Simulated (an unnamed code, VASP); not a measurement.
# C: VASP beside the unnamed code

```
C
1.0
     2.46466    0.00000    0.00000
    -1.23233    2.13446    0.00000
     0.00000    0.00000    3.57197
C
2
Cartesian
  -0.0200 1.4230 -0.0627
  1.2523 0.7115 0.0627
```

Change from the starting cell: mode 4 frozen in at -0.063 Å and mode 5 at -0.020 Å (largest displacements).

Alike in both runs: task single point; functional PBE; dispersion D3(BJ); k mesh 21 × 21 × 12; occupations gaussian, width 0.15 eV; no spin polarisation.

|  | VASP | unnamed code |
| --- | --- | --- |
| version | VASP 6.6.1 | unnamed code |
| potentials or method | VASP PAW PBE potentials, release 64 (C) | scalar-relativistic, plane waves, PAW |
| plane-wave cutoff (eV) | 520 | 520 |
| valence electrons in the cell | 8 | 8 |

|  | VASP | unnamed code | unnamed code less VASP |
| --- | --- | --- | --- |
| gap on the k mesh at the Fermi level (eV) | none | none | - |
| pressure (GPa) | 0.2 | -0.2 | -0.42 |
| traceless stress, the component that is largest in VASP (GPa) | 3.69 | 3.62 | -0.068 |
| rms of the force components (eV/Å) | 1.706 | 1.708 | +0.0016 |

Atom by atom the forces differ by 0.005 eV/Å (rms over components). A gap of «none» marks a metal or a gap that the smearing closes.

Run times:

|  | VASP | unnamed code |
| --- | --- | --- |
| wall time | not given | 62 s |
| run on | 1 core | 1 thread |
| processor | Intel Xeon 6975P-C (Granite Rapids) | Arm Neoverse N1 |
| launch command | `mpirun -np 1 vasp_std > vasp.out` | `dft run input.yaml --threads 1 --pin off --max-ram 2048MiB --backend cpu --events-out ev --progress --plain --runs-dir out` |

Each time is that of a single run on a host shared with other jobs, which can slow it. A time includes anything else that the run computed. The unnamed code was a development build. These times show the scale of the cost.
